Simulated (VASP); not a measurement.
# Ge (Fd-3m) in VASP: settings compared

Ge is run at these levels: PBE, RPBE, BLYP+D3(BJ); tasks: single point.

Everything below comes from runs of VASP 6.6.1. Logs are shortened: lines on timing, memory, paths and dates and some standing lists are left out, and cuts for length are marked.

**Experimental background.**

“Electronic and optical properties of SixGe1-x-ySny alloys lattice-matched to Ge”, 2021, arxiv:2109.02782 reports, for a bulk crystal of Ge at 300 K: band gap 0.807 eV (direct).

How close the calculation comes is told below.

## (1) The cell of the first run

Symmetry: Fd-3m, No. 227, cubic system. The conventional cell has a = 5.732 Å, b = 5.732 Å, c = 5.732 Å, α = 90.00°, β = 90.00°, γ = 90.00°. Within 3.3 Å of Ge (site symmetry -43m) lie 4 Ge at 2.48 Å.

## (2) Single point, PBE (volume scaled by 1.04)

INCAR reads:

```
SYSTEM = Ge
PREC = Accurate ; ENCUT = 520
EDIFF = 1E-6 ; ISMEAR = -1
SIGMA = 0.05 ; LREAL = .False.
LASPH = .True. ; NELM = 60
ALGO = Normal ; ISIF = 2
LWAVE = .False. ; LCHARG = .False.
GGA = PE ; NBANDS = 21
```

KPOINTS reads:

```
regular mesh
0
Gamma
  8 8 8
  0 0 0
```

POSCAR reads:

```
Ge
1.0
    0.0000000000      2.8661367691      2.8661367691
    2.8661367691      0.0000000000      2.8661367691
    2.8661367691      2.8661367691      0.0000000000
Ge
2
Direct
    0.7500000000      0.7500000000      0.7500000000
    0.5000000000      0.5000000000      0.5000000000
```

Potentials or basis: VASP PAW PBE potentials, release 64 (Ge_d).

The run is started by

```
cat potpaw_PBE.64/Ge_d/POTCAR > POTCAR
mpirun -np 1 vasp_std > vasp.out
```

OUTCAR:

```text
SYSTEM = Ge
   PREC = Accurate
   ENCUT = 520
   EDIFF = 1E-6
   ISMEAR = -1
   LREAL = .False.
   LASPH = .True.
   NELM = 60
   ISIF = 2
   GGA = PE

 ion  position               nearest neighbor table
   1  0.750  0.750  0.750-   2 2.48   2 2.48   2 2.48   2 2.48
   2  0.500  0.500  0.500-   1 2.48   1 2.48   1 2.48   1 2.48

  LATTYP: Found a face centered cubic cell.
 ALAT       =     5.7322735382

  Lattice vectors:

 A1 = (   0.0000000000,   2.8661367691,   2.8661367691)
 A2 = (   2.8661367691,   0.0000000000,   2.8661367691)
 A3 = (   2.8661367691,   2.8661367691,   0.0000000000)

Analysis of symmetry for initial positions (statically):
=====================================================================
 Subroutine PRICEL returns:
 Original cell was already a primitive cell.

 Routine SETGRP: Setting up the symmetry group for a
 face centered cubic supercell.

 Subroutine GETGRP returns: Found 48 space group operations
 (whereof 24 operations were pure point group operations)
 out of a pool of 48 trial point group operations.

The static configuration has the point symmetry T_d .
 The point group associated with its full space group is O_h .

Analysis of symmetry for dynamics (positions and initial velocities):
=====================================================================
 Subroutine PRICEL returns:
 Original cell was already a primitive cell.

 Routine SETGRP: Setting up the symmetry group for a
 face centered cubic supercell.

 Subroutine GETGRP returns: Found 48 space group operations
 (whereof 24 operations were pure point group operations)
 out of a pool of 48 trial point group operations.

The dynamic configuration has the point symmetry T_d .
 The point group associated with its full space group is O_h .

 Subroutine INISYM returns: Found 48 space group operations
 (whereof 24 operations are pure point group operations),
 and found     1 'primitive' translations

----------------------------------------------------------------------------------------

                                     Primitive cell

  volume of cell :      47.0891

  direct lattice vectors                    reciprocal lattice vectors
     0.000000000  2.866136769  2.866136769    -0.174450852  0.174450852  0.174450852
     2.866136769  0.000000000  2.866136769     0.174450852 -0.174450852  0.174450852
     2.866136769  2.866136769  0.000000000     0.174450852  0.174450852 -0.174450852

  length of vectors
     4.053329490  4.053329490  4.053329490     0.302157738  0.302157738  0.302157738

  position of ions in fractional coordinates (direct lattice)
     0.750000000  0.750000000  0.750000000
     0.500000000  0.500000000  0.500000000

  ion indices of the primitive-cell ions
   primitive index   ion index
                 1           1
                 2           2

----------------------------------------------------------------------------------------

 KPOINTS: regular mesh

Automatic generation of k-mesh.
 Grid dimensions read from file:
 generate k-points for:    8    8    8

 Generating k-lattice:

  Cartesian coordinates                     Fractional coordinates (reciprocal lattice)
    -0.021806356  0.021806356  0.021806356     0.125000000  0.000000000  0.000000000
     0.021806356 -0.021806356  0.021806356     0.000000000  0.125000000  0.000000000
     0.021806356  0.021806356 -0.021806356     0.000000000  0.000000000  0.125000000

  Length of vectors
     0.037769717  0.037769717  0.037769717

  Shift w.r.t. Gamma in fractional coordinates (k-lattice)
     0.000000000  0.000000000  0.000000000

 Subroutine IBZKPT returns following result:
 ===========================================

 Found     29 irreducible k-points:

 Following reciprocal coordinates:
            Coordinates               Weight
  0.000000  0.000000  0.000000      1.000000
  0.125000  0.000000  0.000000      8.000000
  0.250000  0.000000  0.000000      8.000000
  0.375000  0.000000  0.000000      8.000000
  0.500000  0.000000  0.000000      4.000000
  0.125000  0.125000  0.000000      6.000000
[... 16 lines left out ...]
  0.500000  0.250000  0.125000     48.000000
 -0.375000  0.250000  0.125000     24.000000
 [... further k-points ...]
   k-points           NKPTS =     29   k-points in BZ     NKDIM =     29   number of bands    NBANDS=     21
   number of dos      NEDOS =    301   number of ions     NIONS =      2
   total plane-waves  NPLWV =  27000
   dimension x,y,z NGX =    30 NGY =   30 NGZ =   30
   dimension x,y,z NGXF=    60 NGYF=   60 NGZF=   60
   ions per type =               2
   NGX,Y,Z   is equivalent  to a cutoff of  12.30, 12.30, 12.30 a.u.
   NGXF,Y,Z  is equivalent  to a cutoff of  24.61, 24.61, 24.61 a.u.
 SYSTEM =  Ge
   PREC   = accura    normal or accurate (medium, high low for compatibility)
   ISTART =      0    job   : 0-new  1-cont  2-samecut
   ICHARG =      2    charge: 1-file 2-atom 10-const
   ISPIN  =      1    spin polarized calculation?
   LNONCOLLINEAR =      F non collinear calculations
   LSORBIT =      F    spin-orbit coupling
   LASPH  =      T    aspherical Exc in radial PAW
   ENCUT  =  520.0 eV  38.22 Ry    6.18 a.u.   7.54  7.54  7.54*2*pi/ulx,y,z
   NELM   =     60;   NELMIN=  2; NELMDL= -5     # of ELM steps
   EDIFF  = 0.1E-05   stopping-criterion for ELM
   LREAL  =      F    real-space projection
   EDIFFG = 0.1E-04   stopping-criterion for IOM
   NSW    =      0    number of steps for IOM
   IBRION =     -1    ionic relax: 0-MD 1-quasi-New 2-CG
   NFREE  =      0    steps in history (QN), initial steepest desc. (CG)
   ISIF   =      2    stress and relaxation
   ISYM   =      2    0-nonsym 1-usesym 2-fastsym
   POTIM  = 0.5000    time-step for ionic-motion
   TEBEG  =    0.0;   TEEND  =   0.0 temperature during run
   PSTRESS=    0.0 pullay stress
   NELECT =      28.0000    total number of electrons
   NUPDOWN=      -1.0000    fix difference up-down
   EMIN   =  10.00;   EMAX   =-10.00  energy-range for DOS
   EFERMI =   0.00;   METHOD = LEGACY
   ISMEAR =    -1;   SIGMA  =   0.05  broadening in eV -4-tet -1-fermi 0-gaus
   EFERMI_NEDOS =   21; number of points for ismear=-14 and -15
   IALGO  =     38    algorithm
   IMIX   =      4    mixing-type and parameters
     AMIX     =   0.40;   BMIX     =  1.00
     AMIX_MAG =   1.60;   BMIX_MAG =  1.00
  volume/ion in A,a.u.               =      23.54       158.89
  Fermi-wavevector in a.u.,A,eV,Ry     =   1.376641  2.601474 25.784939  1.895140
  Thomas-Fermi vector in A             =   2.501867
   LORBIT       =      0    0 simple, 1 ext, 2 COOP (PROOUT), +10 PAW based schemes
   GGA     = PE    functional components
   LHFCALC =     F    Hartree Fock is set to
   AEXX    =    0.0000 exact exchange contribution
   IVDW    =     0    specifies the selected vdW correction
   LEPSILON=     F    determine dielectric tensor
   LRPA    =     F    only Hartree local field effects (RPA)
 non-spin polarized calculation
  energy-cutoff  :      520.00
  volume of cell :       47.09
 maximum number of plane-waves:      1287
   NGX = 15   NGY = 15   NGZ = 15

 number of electron      27.9999990 magnetization

 Free energy of the ion-electron system (eV)
  ---------------------------------------------------
  ext. energy  EPLUGINS =         0.00000000
  ---------------------------------------------------
  free energy    TOTEN  =        -9.02455284 eV

  energy without entropy =       -9.02361399  energy(sigma->0) =       -9.02408341

 E-fermi :   4.6051     XC(G=0):  -9.7383

 val. band max:        4.3020042109   @ k =   0.1250   0.0000   0.0000
 cond. band min:       4.6196597165   @ k =   0.0000   0.0000   0.0000
 fundamental gap:      0.3176555056
 Fermi energy:         4.6050641881

 k-point     1 :       0.0000    0.0000    0.0000
  band No.  band energies     occupation
      1     -20.1427      2.00000
      2     -20.1427      2.00000
      3     -20.1427      2.00000
      4     -20.1095      2.00000
      5     -20.1095      2.00000
      6     -19.9192      2.00000
[... 13 lines left out ...]
     20      13.9969      0.00000
     21      13.9969      0.00000

 k-point     2 :       0.1250    0.0000    0.0000
  band No.  band energies     occupation
      1     -20.1499      2.00000
      2     -20.1499      2.00000
      3     -20.1404      2.00000
      4     -20.0994      2.00000
      5     -20.0994      2.00000
      6     -19.9307      2.00000
[... 13 lines left out ...]
     20      13.1400      0.00000
     21      13.1400      0.00000

 k-point     3 :       0.2500    0.0000    0.0000
  band No.  band energies     occupation
      1     -20.1591      2.00000
      2     -20.1591      2.00000
      3     -20.1348      2.00000
      4     -20.0840      2.00000
      5     -20.0840      2.00000
      6     -19.9434      2.00000
[... 13 lines left out ...]
     20      12.8906      0.00000
     21      12.8906      0.00000

 k-point     4 :       0.3750    0.0000    0.0000
  band No.  band energies     occupation
      1     -20.1638      2.00000
      2     -20.1638      2.00000
      3     -20.1290      2.00000
      4     -20.0744      2.00000
      5     -20.0744      2.00000
      6     -19.9502      2.00000
[... 13 lines left out ...]
     20      14.0060      0.00000
     21      14.0060      0.00000

 k-point     5 :       0.5000    0.0000    0.0000
  band No.  band energies     occupation
      1     -20.1650      2.00000
      2     -20.1650      2.00000
      3     -20.1265      2.00000
      4     -20.0717      2.00000
      5     -20.0717      2.00000
      6     -19.9518      2.00000
[... 13 lines left out ...]
     20      15.2418      0.00000
     21      15.6378      0.00000
[... 382 lines left out ...]
     20      15.8424      0.00000
     21      17.2446      0.00000

 k-point    22 :       0.3750    0.2500    0.1250
  band No.  band energies     occupation
      1     -20.1685      2.00000
      2     -20.1665      2.00000
      3     -20.1273      2.00000
      4     -20.0771      2.00000
      5     -20.0516      2.00000
      6     -19.9885      2.00000
[... 13 lines left out ...]
     20      14.5588      0.00000
     21      14.8267      0.00000

 k-point    23 :       0.5000    0.2500    0.1250
  band No.  band energies     occupation
      1     -20.1793      2.00000
      2     -20.1722      2.00000
      3     -20.1076      2.00000
      4     -20.0636      2.00000
      5     -20.0401      2.00000
      6     -19.9965      2.00000
[... 13 lines left out ...]
     20      14.1023      0.00000
     21      15.9512      0.00000

 k-point    24 :      -0.3750    0.2500    0.1250
  band No.  band energies     occupation
      1     -20.1840      2.00000
      2     -20.1735      2.00000
      3     -20.0986      2.00000
      4     -20.0536      2.00000
      5     -20.0414      2.00000
      6     -19.9920      2.00000
[... 13 lines left out ...]
     20      15.4552      0.00000
     21      15.8593      0.00000

 [... further k-points ...]

------------------------ aborting loop because EDIFF is reached ----------------------------------------

  FORCE on cell =-STRESS in cart. coord.  units (eV):
  Direction    XX          YY          ZZ          XY          YZ          ZX
  --------------------------------------------------------------------------------------
  -------------------------------------------------------------------------------------
  Total        0.2496386      0.2496386      0.2496386     -0.0000000      0.0000000      0.0000000
  in kB        8.4937915      8.4937915      8.4937915     -0.0000000      0.0000000      0.0000000
  external PRESSURE =       8.4937915 kB  Pullay stress =       0.0000000 kB

 VOLUME and BASIS-vectors are now :
 -----------------------------------------------------------------------------
  energy-cutoff  :      520.00
  volume of cell :       47.09
      direct lattice vectors                 reciprocal lattice vectors
     0.000000000  2.866136769  2.866136769    -0.174450852  0.174450852  0.174450852
     2.866136769  0.000000000  2.866136769     0.174450852 -0.174450852  0.174450852
     2.866136769  2.866136769  0.000000000     0.174450852  0.174450852 -0.174450852

 POSITION                                       TOTAL-FORCE (eV/Angst)
 -----------------------------------------------------------------------------------
      4.29921      4.29921      4.29921         0.000000      0.000000      0.000000
      2.86614      2.86614      2.86614        -0.000000     -0.000000     -0.000000
 -----------------------------------------------------------------------------------
    total drift:                                0.000000     -0.000000      0.000000

  FREE ENERGIE OF THE ION-ELECTRON SYSTEM (eV)
  ---------------------------------------------------
  free  energy   TOTEN  =        -9.0245528382 eV

  energy  without entropy=       -9.0236139887  energy(sigma->0) =       -9.02408341
```

Wall time 13 s (1 thread of Intel Xeon Platinum 8559C (Emerald Rapids), shared host); peak memory 0.16 GiB.

What came out:

```yaml
Free_energy: -9.0246 eV
Pressure: 0.8 GPa
Band_gap_on_the_k_mesh: zero (filled and empty bands touch)
```

Levels at points of the mesh, in eV from the Fermi level:
| k point | band 11 | band 12 | band 13 | band 14 | band 15 | band 16 | band 17 | band 18 |
| --- | --- | --- | --- | --- | --- | --- | --- | --- |
| (0.00, 0.00, 0.00) | -12.46 | -0.30 | 0.01 | 0.01 | 0.01 | 2.55 | 2.55 | 2.55 |
| (0.50, 0.00, 0.00) | -10.47 | -7.41 | -1.33 | -1.33 | 0.08 | 3.74 | 3.74 | 7.13 |
| (0.50, 0.50, 0.00) | -8.73 | -8.73 | -2.92 | -2.92 | 0.82 | 0.82 | 9.21 | 9.21 |

## (3) Single point, PBE (volume scaled by 1.06)

INCAR reads:

```
ALGO = Normal ; EDIFF = 1E-7
ENCUT = 520 ; GGA = PE
ISIF = 2 ; ISMEAR = -1
LASPH = T ; LCHARG = F
LREAL = F ; LWAVE = F
NBANDS = 21 ; NELM = 60
PREC = Accurate ; SIGMA = 0.05
```

KPOINTS reads:

```
k-points
0
Gamma
  8 8 8
```

POSCAR reads:

```
Ge
1.0
    0.0000000000      2.8843929095      2.8843929095
    2.8843929095      0.0000000000      2.8843929095
    2.8843929095      2.8843929095      0.0000000000
Ge
2
Direct
    0.7500000000      0.7500000000      0.7500000000
    0.5000000000      0.5000000000      0.5000000000
```

Potentials or basis: VASP PAW PBE potentials, release 64 (Ge_d).

The run is started by

```
cat potpaw_PBE.64/Ge_d/POTCAR > POTCAR
mpirun -np 1 vasp_std > vasp.out
```

Wall time 13 s (1 thread of Intel Xeon Platinum 8559C (Emerald Rapids), shared host); peak memory 0.16 GiB.

The run converged. Its results:

```
Free energy            : -9.0265 eV
Pressure               : -0.3 GPa
Band gap on the k mesh : zero (filled and empty bands touch)
```

Levels at points of the mesh, in eV from the Fermi level:
| k point | band 10 | band 11 | band 12 | band 13 | band 14 | band 15 | band 16 | band 17 | band 18 | band 19 |
| --- | --- | --- | --- | --- | --- | --- | --- | --- | --- | --- |
| (0.00, 0.00, 0.00) | -24.48 | -12.30 | -0.44 | 0.04 | 0.04 | 0.04 | 2.57 | 2.57 | 2.57 | 6.33 |
| (0.50, 0.00, 0.00) | -24.45 | -10.35 | -7.30 | -1.28 | -1.28 | 0.06 | 3.76 | 3.76 | 7.14 | 10.24 |
| (0.50, 0.50, 0.00) | -24.44 | -8.63 | -8.63 | -2.83 | -2.83 | 0.86 | 0.86 | 9.08 | 9.08 | 11.08 |

(Continued in part 2 of 2.)
